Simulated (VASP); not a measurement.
# CrGa3 (Fm-3m) in VASP: notebook

CrGa3 is run at these levels: PBE; tasks: single point.

All numbers are computed with VASP 6.6.1; they aren't measurements. Logs are shortened: lines on timing, memory, paths and dates and some standing lists are left out, and cuts for length are marked.

**1. The cell of the first run**

It takes space group Fm-3m (No. 225, cubic). The conventional cell has a = 6.278 Å, b = 6.278 Å, c = 6.278 Å, α = 90.00°, β = 90.00°, γ = 90.00°. Within 3.6 Å of Ga (site symmetry -43m) lie 10 Ga at 2.72 to 3.14 Å and 4 Cr at 2.72 Å. Ga (site symmetry m-3m) has 8 Ga at 2.72 Å and 6 Cr at 3.14 Å within 3.6 Å. Cr (site symmetry m-3m) has 14 Ga at 2.72 to 3.14 Å within 3.6 Å.

**2. Single point, PBE**

File INCAR:

```
ALGO = Fast ; EDIFF = 1E-6
ENCUT = 520 ; GGA = PE
ISIF = 2 ; ISMEAR = 0
LASPH = True ; LCHARG = True
LELF = True ; LREAL = False
LVHAR = True ; LWAVE = False
NBANDS = 34 ; NELM = 80
PREC = Accurate ; SIGMA = 0.1
```

File KPOINTS:

```
k-points
0
Gamma
  12 12 12
```

File POSCAR:

```
CrGa3
1.0
    0.0000000000      3.1391007389      3.1391007389
    3.1391007389      0.0000000000      3.1391007389
    3.1391007389      3.1391007389      0.0000000000
Ga Cr
3 1
Direct
    0.2500000000      0.2500000000      0.2500000000
    0.7500000000      0.7500000000      0.7500000000
    0.5000000000      0.5000000000      0.5000000000
    0.0000000000      0.0000000000      0.0000000000
```

Potentials or basis: VASP PAW PBE potentials, release 64 (Ga_d, Cr_pv).

Launch:

```bash
cat potpaw_PBE.64/Ga_d/POTCAR potpaw_PBE.64/Cr_pv/POTCAR > POTCAR
mpirun -np 1 vasp_std > vasp.out
```

OUTCAR:

```text
EDIFF = 1E-6
   ENCUT = 520
   GGA = PE
   ISIF = 2
   ISMEAR = 0
   LASPH = True
   LREAL = False
   NELM = 80
   PREC = Accurate

 ion  position               nearest neighbor table
   1  0.250  0.250  0.250-   4 2.72   4 2.72   4 2.72   3 2.72   4 2.72   3 2.72   3 2.72   3 2.72

   2  0.750  0.750  0.750-   3 2.72   3 2.72   3 2.72   3 2.72   4 2.72   4 2.72   4 2.72   4 2.72

   3  0.500  0.500  0.500-   1 2.72   1 2.72   1 2.72   1 2.72   2 2.72   2 2.72   2 2.72   2 2.72

   4  0.000  0.000  0.000-   2 2.72   2 2.72   2 2.72   1 2.72   2 2.72   1 2.72   1 2.72   1 2.72

  LATTYP: Found a face centered cubic cell.
 ALAT       =     6.2782014778

  Lattice vectors:

 A1 = (   0.0000000000,   3.1391007389,   3.1391007389)
 A2 = (   3.1391007389,   0.0000000000,   3.1391007389)
 A3 = (   3.1391007389,   3.1391007389,   0.0000000000)

Analysis of symmetry for initial positions (statically):
=====================================================================
 Subroutine PRICEL returns:
 Original cell was already a primitive cell.

 Routine SETGRP: Setting up the symmetry group for a
 face centered cubic supercell.

 Subroutine GETGRP returns: Found 48 space group operations
 (whereof 48 operations were pure point group operations)
 out of a pool of 48 trial point group operations.

The static configuration has the point symmetry O_h .

Analysis of symmetry for dynamics (positions and initial velocities):
=====================================================================
 Subroutine PRICEL returns:
 Original cell was already a primitive cell.

 Routine SETGRP: Setting up the symmetry group for a
 face centered cubic supercell.

 Subroutine GETGRP returns: Found 48 space group operations
 (whereof 48 operations were pure point group operations)
 out of a pool of 48 trial point group operations.

The dynamic configuration has the point symmetry O_h .

 Subroutine INISYM returns: Found 48 space group operations
 (whereof 48 operations are pure point group operations),
 and found     1 'primitive' translations

----------------------------------------------------------------------------------------

                                     Primitive cell

  volume of cell :      61.8651

  direct lattice vectors                    reciprocal lattice vectors
     0.000000000  3.139100739  3.139100739    -0.159281285  0.159281285  0.159281285
[... 84 lines left out ...]
   ISPIN  =      1    spin polarized calculation?
   LNONCOLLINEAR =      F non collinear calculations
   LSORBIT =      F    spin-orbit coupling
   LASPH  =      T    aspherical Exc in radial PAW
   ENCUT  =  520.0 eV  38.22 Ry    6.18 a.u.   8.25  8.25  8.25*2*pi/ulx,y,z
   NELM   =     80;   NELMIN=  2; NELMDL= -5     # of ELM steps
   EDIFF  = 0.1E-05   stopping-criterion for ELM
   LREAL  =      F    real-space projection
   EDIFFG = 0.1E-04   stopping-criterion for IOM
   NSW    =      0    number of steps for IOM
   IBRION =     -1    ionic relax: 0-MD 1-quasi-New 2-CG
   NFREE  =      0    steps in history (QN), initial steepest desc. (CG)
   ISIF   =      2    stress and relaxation
   ISYM   =      2    0-nonsym 1-usesym 2-fastsym
   POTIM  = 0.5000    time-step for ionic-motion
   TEBEG  =    0.0;   TEEND  =   0.0 temperature during run
   PSTRESS=    0.0 pullay stress
   NELECT =      51.0000    total number of electrons
   NUPDOWN=      -1.0000    fix difference up-down
   EMIN   =  10.00;   EMAX   =-10.00  energy-range for DOS
   EFERMI =   0.00;   METHOD = LEGACY
   ISMEAR =     0;   SIGMA  =   0.10  broadening in eV -4-tet -1-fermi 0-gaus
   EFERMI_NEDOS =   21; number of points for ismear=-14 and -15
   IALGO  =     68    algorithm
   IMIX   =      4    mixing-type and parameters
     AMIX     =   0.40;   BMIX     =  1.00
     AMIX_MAG =   1.60;   BMIX_MAG =  1.00
  volume/ion in A,a.u.               =      15.47       104.37
  Fermi-wavevector in a.u.,A,eV,Ry     =   1.535028  2.900782 32.059557  2.356311
  Thomas-Fermi vector in A             =   2.641874
   LORBIT       =      0    0 simple, 1 ext, 2 COOP (PROOUT), +10 PAW based schemes
   GGA     = PE    functional components
   LHFCALC =     F    Hartree Fock is set to
   AEXX    =    0.0000 exact exchange contribution
   IVDW    =     0    specifies the selected vdW correction
   LEPSILON=     F    determine dielectric tensor
   LRPA    =     F    only Hartree local field effects (RPA)
 non-spin polarized calculation
 RMM-DIIS sequential band-by-band and
 Gauss-broadening in eV      SIGMA  =   0.10
  energy-cutoff  :      520.00
  volume of cell :       61.87
 maximum number of plane-waves:      1700
 NGX is ok and might be reduce to    36
   NGX = 17   NGY = 17   NGZ = 17

 number of electron      50.9999996 magnetization

 Free energy of the ion-electron system (eV)
  ---------------------------------------------------
  ext. energy  EPLUGINS =         0.00000000
  ---------------------------------------------------
  free energy    TOTEN  =       -16.28461797 eV

  energy without entropy =      -16.25601578  energy(sigma->0) =      -16.27031687

 E-fermi :   7.5690     XC(G=0): -12.0363

 val. band max:        7.5658776464   @ k =   0.3333   0.0833   0.0000
 cond. band min:       7.5691327159   @ k =  -0.2500   0.1667   0.0000
 fundamental gap:      0.0032550694
 Fermi energy:         7.5690075644

 k-point     1 :       0.0000    0.0000    0.0000
  band No.  band energies     occupation
      1     -35.0502      2.00000
      2     -35.0502      2.00000
      3     -35.0502      2.00000
      4      -7.7000      2.00000
      5      -7.7000      2.00000
      6      -7.6799      2.00000
[... 877 lines left out ...]
     33      13.6549      0.00000
     34      14.2208      0.00000

 [... further k-points ...]
[... 5 lines left out ...]
  --------------------------------------------------------------------------------------
  -------------------------------------------------------------------------------------
  Total        0.2380944      0.2380944      0.2380944     -0.0000000      0.0000000     -0.0000000
  in kB        6.1661486      6.1661486      6.1661486     -0.0000000      0.0000000     -0.0000000
  external PRESSURE =       6.1661486 kB  Pullay stress =       0.0000000 kB

 VOLUME and BASIS-vectors are now :
 -----------------------------------------------------------------------------
  energy-cutoff  :      520.00
  volume of cell :       61.87
      direct lattice vectors                 reciprocal lattice vectors
     0.000000000  3.139100739  3.139100739    -0.159281285  0.159281285  0.159281285
     3.139100739  0.000000000  3.139100739     0.159281285 -0.159281285  0.159281285
     3.139100739  3.139100739  0.000000000     0.159281285  0.159281285 -0.159281285

 POSITION                                       TOTAL-FORCE (eV/Angst)
 -----------------------------------------------------------------------------------
      1.56955      1.56955      1.56955        -0.000000     -0.000000      0.000000
      4.70865      4.70865      4.70865         0.000000      0.000000     -0.000000
      3.13910      3.13910      3.13910        -0.000000      0.000000      0.000000
      0.00000      0.00000      0.00000        -0.000000     -0.000000      0.000000
 -----------------------------------------------------------------------------------
    total drift:                                0.000000      0.000000      0.000000

  FREE ENERGIE OF THE ION-ELECTRON SYSTEM (eV)
  ---------------------------------------------------
  free  energy   TOTEN  =       -16.2846179671 eV

  energy  without entropy=      -16.2560157752  energy(sigma->0) =      -16.27031687
```

stdout:

```text
POSCAR found type information on POSCAR GaCr
 POSCAR found :  2 types and       4 ions
 scaLAPACK will be used
 LDA part: xc-table for (Slater+PW92), standard interpolation
 POSCAR, INCAR and KPOINTS ok, starting setup
 FFT: planning ... GRIDC
 FFT: planning ... GRID_SOFT
 FFT: planning ... GRID
 WAVECAR not read
 entering main loop
```

Run time: 3.5 min. Hardware: 1 thread of Oxide Virtual Turin-like, shared host; peak memory 0.26 GiB.

Results:

* Free energy: -16.2846 eV
* Pressure: 0.6 GPa
* Band gap on the k mesh: zero (an odd number of electrons rules out a gap without spin polarisation)

Levels at points of the mesh, in eV from the Fermi level:
```
           k point  band 23  band 24  band 25  band 26  band 27  band 28
(0.00, 0.00, 0.00)    -1.43    -0.31    -0.31     0.62     0.62     0.62
(0.50, 0.00, 0.00)    -1.90    -0.82    -0.24    -0.24     0.28     0.28
(0.50, 0.50, 0.00)    -3.71    -1.32    -0.26    -0.26    -0.04     0.93
```

Caveat: the run has no spin polarisation.

**3. Single point, PBE**

This run uses another cell than the first one, of 17.28 Å³/atom.

File INCAR:

```
SYSTEM = CrGa3
ALGO = Fast ; EDIFF = 1E-6
ENCUT = 520 ; GGA = PE
ISIF = 2 ; ISMEAR = 0
LASPH = .TRUE. ; LCHARG = .FALSE.
LREAL = .FALSE. ; LWAVE = .FALSE.
NBANDS = 34 ; NELM = 100
PREC = Accurate ; SIGMA = 0.1
```

File KPOINTS:

```
k-points
0
G
  12 12 12
  0 0 0
```

File POSCAR:

```
CrGa3
1.0
    0.0000000000      3.2570989417      3.2570989417
    3.2570989417      0.0000000000      3.2570989417
    3.2570989417      3.2570989417      0.0000000000
Ga Cr
3 1
Direct
    0.2500000000      0.2500000000      0.2500000000
    0.7500000000      0.7500000000      0.7500000000
    0.5000000000      0.5000000000      0.5000000000
    0.0000000000      0.0000000000      0.0000000000
```

Potentials or basis: VASP PAW PBE potentials, release 64 (Ga_d, Cr_pv).

Launch:

```bash
cat potpaw_PBE.64/Ga_d/POTCAR potpaw_PBE.64/Cr_pv/POTCAR > POTCAR
mpirun -np 1 vasp_std > vasp.out
```

It took 4 min on 1 thread of Oxide Virtual Turin-like, shared host; peak memory 0.27 GiB.

The run converged. Its results:

| Property | Result |
| --- | --- |
| Free energy | -16.1029 eV |
| Pressure | -7.5 GPa |
| Band gap on the k mesh | zero (an odd number of electrons rules out a gap without spin polarisation) |

Levels at points of the mesh, in eV from the Fermi level:
| k point | band 23 | band 24 | band 25 | band 26 | band 27 | band 28 | band 29 | band 30 |
| --- | --- | --- | --- | --- | --- | --- | --- | --- |
| (0.00, 0.00, 0.00) | -1.81 | -0.24 | -0.24 | 0.17 | 0.73 | 0.73 | 0.73 | 3.06 |
| (0.50, 0.00, 0.00) | -2.14 | -0.77 | -0.19 | -0.19 | 0.38 | 0.38 | 2.02 | 2.02 |
| (0.50, 0.50, 0.00) | -3.24 | -1.31 | -0.22 | -0.22 | -0.01 | 0.72 | 1.44 | 6.68 |

Caveat: the cell stands under tension; the run has no spin polarisation. Spin polarisation is off, so any magnetic state and its effect on volume and gap are missing.

**4. Single point, PBE, collinear spin, ferromagnetic start**

This run uses another cell than the first one, of 14.25 Å³/atom.

File INCAR:

```
SYSTEM = CrGa3
PREC = Accurate
ENCUT = 520
EDIFF = 1E-7
ISMEAR = 0
SIGMA = 0.1
LREAL = .False.
LASPH = .True.
NELM = 150
ALGO = Normal
ISIF = 2
LWAVE = .False.
LCHARG = .False.
ISPIN = 2
MAGMOM = 0 0 0 3
LORBIT = 11
LMAXMIX = 4
GGA = PE
NBANDS = 38
```

File KPOINTS:

```
regular mesh
0
Gamma
  6 6 6
  0 0 0
```

File POSCAR:

```
CrGa3
1.0
    0.0000000000      3.0546592623      3.0546592623
    3.0546592623      0.0000000000      3.0546592623
    3.0546592623      3.0546592623      0.0000000000
Ga Cr
3 1
Direct
    0.2500000000      0.2500000000      0.2500000000
    0.7500000000      0.7500000000      0.7500000000
    0.5000000000      0.5000000000      0.5000000000
    0.0000000000      0.0000000000      0.0000000000
```

Launch:

```bash
cat potpaw_PBE.64/Ga_d/POTCAR potpaw_PBE.64/Cr_pv/POTCAR > POTCAR
mpirun -np 1 vasp_std > vasp.out
```

It took 51 s on 1 thread of Oxide Virtual Turin-like, shared host; peak memory 0.19 GiB.

Results (log left out):

```yaml
Free_energy: -16.7732 eV
Pressure: 17.1 GPa
Net_moment: 3.59 μB per cell
Site_moments: Ga +0.02, +0.04 (each value once); Cr +3.17 μB
Valence_electrons_inside_the_program's_atomic_spheres: Ga 11.77, 11.72 (each value once); Cr 10.78
```

Levels at points of the mesh, in eV from the Fermi level:
Spin up:
```
           k point  band 25  band 26  band 27  band 28  band 29  band 30
(0.00, 0.00, 0.00)    -1.36     0.29     0.29     0.29     1.03     2.78
(0.50, 0.00, 0.00)    -1.69    -1.69    -0.22    -0.22     1.42     1.42
(0.50, 0.50, 0.00)    -1.66    -1.66    -1.61    -0.22     0.83     6.13
```
Spin down:
| k point | band 22 | band 23 | band 24 | band 25 | band 26 | band 27 |
| --- | --- | --- | --- | --- | --- | --- |
| (0.00, 0.00, 0.00) | -2.24 | -1.35 | 0.40 | 0.40 | 0.40 | 0.76 |
| (0.50, 0.00, 0.00) | -2.83 | -1.89 | -0.23 | 0.15 | 0.15 | 0.80 |
| (0.50, 0.50, 0.00) | -4.21 | -4.21 | -1.05 | 0.75 | 0.75 | 1.21 |

Caveat: the cell stands under pressure; an empty level that is flat over the whole mesh can mark a ghost state of the potentials, or a narrow d or f band.

**5. Summary**

| spin | cell | k mesh | gap on the mesh (eV) | pressure (GPa) |
| --- | --- | --- | --- | --- |
| off | a = 4.439 Å, angles 60.0°, 4 atoms | 12 × 12 × 12 | none | 0.6 |
| off | a = 4.606 Å, angles 60.0°, 4 atoms | 12 × 12 × 12 | none | -7.5 |
| collinear, ferromagnetic start | a = 4.320 Å, angles 60.0°, 4 atoms | 6 × 6 × 6 | none | 17.1 |

Alike in all rows: task single point; level PBE; potentials or basis VASP PAW PBE potentials, release 64 (Ga_d, Cr_pv); cutoff (eV) 520; smearing gaussian 0.1 eV.

Caveats: the cell stands under tension (at least some runs); the cell stands under pressure (at least some runs); an empty level that is flat over the whole mesh can mark a ghost state of the potentials, or a narrow d or f band (at least some runs).

Absolute energies hang on the potentials; compare differences alone.

The gap in the log of VASP goes by the Fermi energy; the results here count the filled bands.